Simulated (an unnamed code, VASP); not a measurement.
**One calculation of Co, two programs**

```
CELL_PARAMETERS angstrom
2.47056 0.00000 0.00000
-1.23528 2.13957 0.00000
0.00000 0.00000 8.08823
ATOMIC_POSITIONS crystal
Co 0.66667 0.33333 0.75000
Co 0.00000 0.00000 0.50000
Co 0.33333 0.66667 0.25000
Co 0.00000 0.00000 0.00000
```

Alike in both runs: task single point; functional PBEsol; dispersion D4; k mesh 12 × 12 × 4; occupations fermi-dirac, width 0.05 eV; collinear spin.

|  | VASP | unnamed code |
| --- | --- | --- |
| version | VASP 6.6.1 | unnamed code |
| potentials or method | VASP PAW PBE potentials, release 64 (Co) | unnamed-code PAW |
| plane-wave cutoff (eV) | 520 | 420 |
| valence electrons in the cell | 36 | 68 |

The unnamed code gave:

* gap on the k mesh at the Fermi level (eV): none
* pressure (GPa): -9.1
* traceless stress, the component that is largest in VASP (GPa): -2.66
* net moment per atom (μB): 1.65
* size of the moment on the site where the two differ most (μB): 1.72

Problem. Which values does VASP return?

Solution. gap on the k mesh at the Fermi level (eV): none; pressure (GPa): -9.9; traceless stress, the component that is largest in VASP (GPa): -2.59; net moment per atom (μB): 1.64; size of the moment on the site where the two differ most (μB): 1.66.

VASP's potentials were made for PBE, not for PBEsol. Site moments also hang on the region over which each program counts them. A gap of «none» marks a metal or a gap that the smearing closes. VASP's potentials hold 36 valence electrons a cell and the unnamed code's 68, so a difference there can come from the potentials and not from the codes.

Cost of the runs:

- unnamed code: 9.2 s of wall time on 2 threads of an AMD EPYC 7B13 (Zen 3), started by `dft run input.yaml --threads 2 --pin off --max-ram 5120MiB --backend cpu --events-out ev --progress --plain --runs-dir out`.

Each run was timed once on a shared host, so it is rough. A time includes anything else that the run computed. The unnamed code was a development build. These times show the scale of the cost.
